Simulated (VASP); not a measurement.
A run of VASP 6.6.1 is set up as follows.

Contents of INCAR:

```
PREC = Accurate ; ENCUT = 520
EDIFF = 1E-6 ; ISMEAR = 0
SIGMA = 0.04 ; LREAL = False
LASPH = True ; NELM = 120
ALGO = Normal ; ISIF = 2
LWAVE = False ; LCHARG = False
LDIPOL = True ; IDIPOL = 3
DIPOL = 0.5 0.5 0.647 ; GGA = PE
IVDW = 12 ; NBANDS = 26
GGA_COMPAT = False ; NELMDL = -8
```

File KPOINTS:

```
regular mesh
0
Gamma
  6 6 1
```

File POSCAR:

```
SiC
1.0
    0.0000000000      6.2244283507      0.0000000000
   -5.3905130757     -3.1122141754      0.0000000000
    0.0000000000      0.0000000000     21.0800000000
Si C
4 4
Direct
    0.3333333333      0.5000000000      0.6459700330
    0.3332195745      1.0006236259      0.6469391264
    0.8338497531      0.5013620300      0.6459601314
    0.8324793950      1.0005012909      0.6459590486
    0.5008877366      0.3339201011      0.6474256211
    0.4988475324      0.8329579922      0.6474259104
    0.9998870784      0.3339497634      0.6458228001
    0.9999275737      0.8349903519      0.6474165496
```

Potentials or basis: VASP PAW PBE potentials, release 64 (Si, C).

Launch:

```sh
$ cat potpaw_PBE.64/Si/POTCAR potpaw_PBE.64/C/POTCAR > POTCAR
$ mpirun -np 1 vasp_std > vasp.out
```

Predict the dispersion energy per atom.

-0.121 eV.

Predict the band gap on the k mesh.

2.50 eV.

Predict the largest force.

0.148 eV/Å.

Forces in eV/Å, atoms in the order of the input:
```
Si   0.037 -0.004  0.122
Si  -0.001  0.000  0.024
Si  -0.014  0.034  0.123
Si  -0.022 -0.030  0.123
C   -0.009 -0.093 -0.114
C   -0.076  0.054 -0.114
C    0.000  0.000 -0.051
C    0.085  0.039 -0.114
```

Time and hardware: the PBE+D3(BJ) single point behind this (8 atoms in its input) needed 15 min (wall time) on one MPI rank of virtual AMD Turin. The host was shared with other jobs, which can slow a run.
